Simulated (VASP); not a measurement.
# TiCo2 (I4_1/amd) in VASP: single point with PBEsol

Aim: the single point of TiCo2 with PBEsol.

Everything below comes from runs of VASP 6.6.1. Logs are shortened: lines on timing, memory, paths and dates and some standing lists are left out, and cuts for length are marked.

## (1) The cell of the first run

It takes space group I4_1/amd (No. 141, tetragonal). Conventional cell: a = 4.263 Å, b = 4.263 Å, c = 6.553 Å, α = 90.00°, β = 90.00°, γ = 90.00°. Ti (site symmetry -4m2) has 12 Co at 2.52 to 2.68 Å and 4 Ti at 2.69 Å within 3.3 Å. Within 2.8 Å of Co (site symmetry 2/m) lie 6 Co at 2.13 to 2.23 Å and 6 Ti at 2.52 to 2.68 Å.

## (2) Single point, PBEsol (strain -0.080 along x and y, +0.000 along z)

The input, INCAR:

```
SYSTEM = TiCo2
PREC = Accurate
ENCUT = 520
EDIFF = 1E-6
ISMEAR = 0
SIGMA = 0.15
LREAL = .FALSE.
LASPH = .TRUE.
NELM = 80
ALGO = Fast
ISIF = 2
LWAVE = .FALSE.
LCHARG = .TRUE.
GGA = PS
LELF = .TRUE.
LVHAR = .TRUE.
NBANDS = 39
```

The input, KPOINTS:

```
Automatic mesh
0
G
  12 12 12
  0 0 0
```

The input, POSCAR:

```
TiCo2
1.0
    0.0000000000      3.0142128540      3.2763183196
    3.0142128540      0.0000000000      3.2763183196
    3.0142128540      3.0142128540      0.0000000000
Ti Co
2 4
Direct
    0.5000000000      0.5000000000      0.5000000000
    0.7500000000      0.7500000000      0.7500000000
    0.1250000000      0.1250000000      0.1250000000
    0.6250000000      0.1250000000      0.1250000000
    0.1250000000      0.1250000000      0.6250000000
    0.1250000000      0.6250000000      0.1250000000
```

Potentials or basis: VASP PAW PBE potentials, release 64 (Ti_sv, Co).

Command:

```console
$ cat potpaw_PBE.64/Ti_sv/POTCAR potpaw_PBE.64/Co/POTCAR > POTCAR
$ mpirun -np 1 vasp_std > vasp.out
```

OUTCAR:

```text
SYSTEM = TiCo2
   PREC = Accurate
   ENCUT = 520
   EDIFF = 1E-6
   ISMEAR = 0
   LREAL = .FALSE.
   LASPH = .TRUE.
   NELM = 80
   ISIF = 2
   GGA = PS

 ion  position               nearest neighbor table
   1  0.500  0.500  0.500-   3 2.52   5 2.52   3 2.52   5 2.52   4 2.52   6 2.52   4 2.52   6 2.52
                             6 2.68   3 2.68   5 2.68   4 2.68   2 2.69   2 2.69   2 2.69   2 2.69
   2  0.750  0.750  0.750-   4 2.52   6 2.52   4 2.52   6 2.52   3 2.52   5 2.52   3 2.52   5 2.52
                             3 2.68   5 2.68   4 2.68   6 2.68   1 2.69   1 2.69   1 2.69   1 2.69
   3  0.125  0.125  0.125-   5 2.13   5 2.13   6 2.23   4 2.23   6 2.23   4 2.23   1 2.52   2 2.52
                             1 2.52   2 2.52   1 2.68   2 2.68
   4  0.625  0.125  0.125-   6 2.13   6 2.13   3 2.23   3 2.23   5 2.23   5 2.23   2 2.52   2 2.52
                             1 2.52   1 2.52   2 2.68   1 2.68
   5  0.125  0.125  0.625-   3 2.13   3 2.13   4 2.23   6 2.23   6 2.23   4 2.23   1 2.52   2 2.52
                             1 2.52   2 2.52   1 2.68   2 2.68
   6  0.125  0.625  0.125-   4 2.13   4 2.13   3 2.23   3 2.23   5 2.23   5 2.23   2 2.52   2 2.52
                             1 2.52   1 2.52   1 2.68   2 2.68

  LATTYP: Found a body centered tetragonal cell.
 ALAT       =     4.2627406980
 C/A-ratio  =     1.5371886548

  Lattice vectors:

 A1 = (  -3.0142128540,   0.0000000000,   3.2763183196)
 A2 = (   3.0142128540,   0.0000000000,   3.2763183196)
 A3 = (   0.0000000000,   3.0142128540,  -3.2763183196)

Analysis of symmetry for initial positions (statically):
=====================================================================
 Subroutine PRICEL returns:
 Original cell was already a primitive cell.

 Routine SETGRP: Setting up the symmetry group for a
 body centered tetragonal supercell.

 Subroutine GETGRP returns: Found 16 space group operations
 (whereof  8 operations were pure point group operations)
 out of a pool of 16 trial point group operations.

The static configuration has the point symmetry D_2d.
 The point group associated with its full space group is D_4h.

Analysis of symmetry for dynamics (positions and initial velocities):
=====================================================================
 Subroutine PRICEL returns:
 Original cell was already a primitive cell.

 Routine SETGRP: Setting up the symmetry group for a
 body centered tetragonal supercell.

 Subroutine GETGRP returns: Found 16 space group operations
 (whereof  8 operations were pure point group operations)
 out of a pool of 16 trial point group operations.

The dynamic configuration has the point symmetry D_2d.
 The point group associated with its full space group is D_4h.

 Subroutine INISYM returns: Found 16 space group operations
 (whereof  8 operations are pure point group operations),
 and found     1 'primitive' translations

----------------------------------------------------------------------------------------

                                     Primitive cell

  volume of cell :      59.5338

  direct lattice vectors                    reciprocal lattice vectors
     0.000000000  3.014212854  3.276318320    -0.165880787  0.165880787  0.152610324
     3.014212854  0.000000000  3.276318320     0.165880787 -0.165880787  0.152610324
     3.014212854  3.014212854  0.000000000     0.165880787  0.165880787 -0.152610324

  length of vectors
     4.451936754  4.451936754  4.262740698     0.279862077  0.279862077  0.279862077

  position of ions in fractional coordinates (direct lattice)
     0.500000000  0.500000000  0.500000000
     0.750000000  0.750000000  0.750000000
     0.125000000  0.125000000  0.125000000
     0.625000000  0.125000000  0.125000000
     0.125000000  0.125000000  0.625000000
     0.125000000  0.625000000  0.125000000

  ion indices of the primitive-cell ions
   primitive index   ion index
                 1           1
                 2           2
                 3           3
                 4           4
                 5           5
                 6           6

----------------------------------------------------------------------------------------

 KPOINTS: Automatic mesh

Automatic generation of k-mesh.
 Grid dimensions read from file:
 generate k-points for:   12   12   12

 Generating k-lattice:

  Cartesian coordinates                     Fractional coordinates (reciprocal lattice)
    -0.013823399  0.013823399  0.012717527     0.083333333  0.000000000  0.000000000
     0.013823399 -0.013823399  0.012717527     0.000000000  0.083333333  0.000000000
     0.013823399  0.013823399 -0.012717527     0.000000000  0.000000000  0.083333333

  Length of vectors
     0.023321840  0.023321840  0.023321840

  Shift w.r.t. Gamma in fractional coordinates (k-lattice)
     0.000000000  0.000000000  0.000000000

 Subroutine IBZKPT returns following result:
 ===========================================

 Found    163 irreducible k-points:

 Following reciprocal coordinates:
            Coordinates               Weight
  0.000000  0.000000  0.000000      1.000000
  0.083333 -0.000000  0.000000      8.000000
  0.166667  0.000000  0.000000      8.000000
  0.250000  0.000000  0.000000      8.000000
  0.333333  0.000000  0.000000      8.000000
  0.416667  0.000000  0.000000      8.000000
[... 16 lines left out ...]
  0.500000  0.166667  0.000000      8.000000
 -0.416667  0.166667  0.000000      8.000000
 [... further k-points ...]
   k-points           NKPTS =    163   k-points in BZ     NKDIM =    163   number of bands    NBANDS=     39
   number of dos      NEDOS =    301   number of ions     NIONS =      6
   total plane-waves  NPLWV =  41472
   dimension x,y,z NGX =    36 NGY =   36 NGZ =   32
   dimension x,y,z NGXF=    72 NGYF=   72 NGZF=   64
   ions per type =               2   4
   NGX,Y,Z   is equivalent  to a cutoff of  13.44, 13.44, 12.48 a.u.
   NGXF,Y,Z  is equivalent  to a cutoff of  26.89, 26.89, 24.96 a.u.
 SYSTEM =  TiCo2
   PREC   = accura    normal or accurate (medium, high low for compatibility)
   ISTART =      0    job   : 0-new  1-cont  2-samecut
   ICHARG =      2    charge: 1-file 2-atom 10-const
   ISPIN  =      1    spin polarized calculation?
   LNONCOLLINEAR =      F non collinear calculations
   LSORBIT =      F    spin-orbit coupling
   LASPH  =      T    aspherical Exc in radial PAW
   ENCUT  =  520.0 eV  38.22 Ry    6.18 a.u.   8.28  8.28  7.93*2*pi/ulx,y,z
   NELM   =     80;   NELMIN=  2; NELMDL= -5     # of ELM steps
   EDIFF  = 0.1E-05   stopping-criterion for ELM
   LREAL  =      F    real-space projection
   EDIFFG = 0.1E-04   stopping-criterion for IOM
   NSW    =      0    number of steps for IOM
   IBRION =     -1    ionic relax: 0-MD 1-quasi-New 2-CG
   NFREE  =      0    steps in history (QN), initial steepest desc. (CG)
   ISIF   =      2    stress and relaxation
   ISYM   =      2    0-nonsym 1-usesym 2-fastsym
   POTIM  = 0.5000    time-step for ionic-motion
   TEBEG  =    0.0;   TEEND  =   0.0 temperature during run
   PSTRESS=    0.0 pullay stress
   NELECT =      60.0000    total number of electrons
   NUPDOWN=      -1.0000    fix difference up-down
   EMIN   =  10.00;   EMAX   =-10.00  energy-range for DOS
   EFERMI =   0.00;   METHOD = LEGACY
   ISMEAR =     0;   SIGMA  =   0.15  broadening in eV -4-tet -1-fermi 0-gaus
   EFERMI_NEDOS =   21; number of points for ismear=-14 and -15
   IALGO  =     68    algorithm
   IMIX   =      4    mixing-type and parameters
     AMIX     =   0.40;   BMIX     =  1.00
     AMIX_MAG =   1.60;   BMIX_MAG =  1.00
  volume/ion in A,a.u.               =       9.92        66.96
  Fermi-wavevector in a.u.,A,eV,Ry     =   1.641360  3.101721 36.654964  2.694064
  Thomas-Fermi vector in A             =   2.731844
   LORBIT       =      0    0 simple, 1 ext, 2 COOP (PROOUT), +10 PAW based schemes
   GGA     = PS    functional components
   LHFCALC =     F    Hartree Fock is set to
   AEXX    =    0.0000 exact exchange contribution
   IVDW    =     0    specifies the selected vdW correction
   LEPSILON=     F    determine dielectric tensor
   LRPA    =     F    only Hartree local field effects (RPA)
 non-spin polarized calculation
 RMM-DIIS sequential band-by-band and
 Gauss-broadening in eV      SIGMA  =   0.15
  energy-cutoff  :      520.00
  volume of cell :       59.53
 maximum number of plane-waves:      1628
 NGX is ok and might be reduce to    36
   NGX = 17   NGY = 17   NGZ = 15

 number of electron      59.9999995 magnetization

 Free energy of the ion-electron system (eV)
  ---------------------------------------------------
  ext. energy  EPLUGINS =         0.00000000
  ---------------------------------------------------
  free energy    TOTEN  =       -47.96913948 eV

  energy without entropy =      -47.89019660  energy(sigma->0) =      -47.92966804

 E-fermi :  13.2119     XC(G=0): -14.2959

 val. band max:       13.2115539674   @ k =  -0.4167   0.3333   0.0833
 cond. band min:      13.2128546900   @ k =   0.3333   0.0000   0.2500
 fundamental gap:      0.0013007226
 Fermi energy:        13.2119183145

 k-point     1 :       0.0000    0.0000    0.0000
  band No.  band energies     occupation
      1     -43.3552      2.00000
      2     -43.1462      2.00000
      3     -19.9119      2.00000
      4     -19.8560      2.00000
      5     -19.8560      2.00000
      6     -19.4998      2.00000
[... 31 lines left out ...]
     38      15.1084      0.00000
     39      16.4025      0.00000

 k-point     2 :       0.0833   -0.0000    0.0000
  band No.  band energies     occupation
      1     -43.3525      2.00000
      2     -43.1489      2.00000
      3     -19.9126      2.00000
      4     -19.8587      2.00000
      5     -19.8569      2.00000
      6     -19.5004      2.00000
[... 913 lines left out ...]
     38      15.4760      0.00000
     39      16.3306      0.00000

 k-point    24 :      -0.4167    0.1667    0.0000
  band No.  band energies     occupation
      1     -43.2931      2.00000
      2     -43.2075      2.00000
      3     -19.9668      2.00000
      4     -19.9001      2.00000
      5     -19.8263      2.00000
      6     -19.5486      2.00000
[... 31 lines left out ...]
     38      15.3360      0.00000
     39      16.1110      0.00000

 [... further k-points ...]

------------------------ aborting loop because EDIFF is reached ----------------------------------------

  FORCE on cell =-STRESS in cart. coord.  units (eV):
  Direction    XX          YY          ZZ          XY          YZ          ZX
  --------------------------------------------------------------------------------------
  -------------------------------------------------------------------------------------
  Total       23.4702500     23.4702500     14.2775895      0.0000000     -0.0000000      0.0000000
  in kB      631.6323665    631.6323665    384.2390980      0.0000000     -0.0000000      0.0000000
  external PRESSURE =     549.1679437 kB  Pullay stress =       0.0000000 kB

 VOLUME and BASIS-vectors are now :
 -----------------------------------------------------------------------------
  energy-cutoff  :      520.00
  volume of cell :       59.53
      direct lattice vectors                 reciprocal lattice vectors
     0.000000000  3.014212854  3.276318320    -0.165880787  0.165880787  0.152610324
     3.014212854  0.000000000  3.276318320     0.165880787 -0.165880787  0.152610324
     3.014212854  3.014212854  0.000000000     0.165880787  0.165880787 -0.152610324

 POSITION                                       TOTAL-FORCE (eV/Angst)
 -----------------------------------------------------------------------------------
      3.01421      3.01421      3.27632        -0.000000      0.000000     -0.000000
      4.52132      4.52132      4.91448        -0.000000     -0.000000     -0.000000
      0.75355      0.75355      0.81908         0.000000      0.000000      0.000000
      0.75355      2.26066      2.45724         0.000000      0.000000      0.000000
      2.26066      2.26066      0.81908         0.000000      0.000000     -0.000000
      2.26066      0.75355      2.45724         0.000000      0.000000     -0.000000
 -----------------------------------------------------------------------------------
    total drift:                                0.000000      0.000000      0.000000

  FREE ENERGIE OF THE ION-ELECTRON SYSTEM (eV)
  ---------------------------------------------------
  free  energy   TOTEN  =       -47.9691394764 eV

  energy  without entropy=      -47.8901965985  energy(sigma->0) =      -47.92966804
```

It took 30 min on 1 thread of Intel Xeon 8259CL, shared host; peak memory 0.43 GiB.

Results:

| Property | Result |
| --- | --- |
| Free energy | -47.9691 eV |
| Pressure | 54.9 GPa |
| Band gap on the k mesh | zero (bands 30 and 31 overlap by 0.80 eV) |

Levels at points of the mesh, in eV from the Fermi level:
| k point | band 26 | band 27 | band 28 | band 29 | band 30 | band 31 | band 32 | band 33 | band 34 | band 35 |
| --- | --- | --- | --- | --- | --- | --- | --- | --- | --- | --- |
| (0.00, 0.00, 0.00) | -0.77 | -0.77 | -0.71 | -0.60 | -0.60 | -0.54 | 0.92 | 1.11 | 1.11 | 1.33 |
| (0.50, 0.00, 0.00) | -0.88 | -0.65 | -0.61 | -0.34 | -0.01 | 0.09 | 0.64 | 0.68 | 1.06 | 1.19 |
| (0.50, 0.50, 0.00) | -2.38 | -0.50 | -0.50 | -0.49 | -0.49 | -0.12 | -0.12 | 0.95 | 0.95 | 1.99 |
| (0.50, 0.00, 0.50) | -2.28 | -0.88 | -0.88 | -0.83 | -0.83 | 0.06 | 0.06 | 1.15 | 1.15 | 1.95 |

Caveat: the cell differs from its parent crystal (strain -0.080 along x and y, +0.000 along z); the cell stands under pressure; the PAW data sets were made with another functional, which shifts forces and pressure a little; the run has no spin polarisation. Spin polarisation is off, so any magnetic state and its effect on volume and gap are missing.
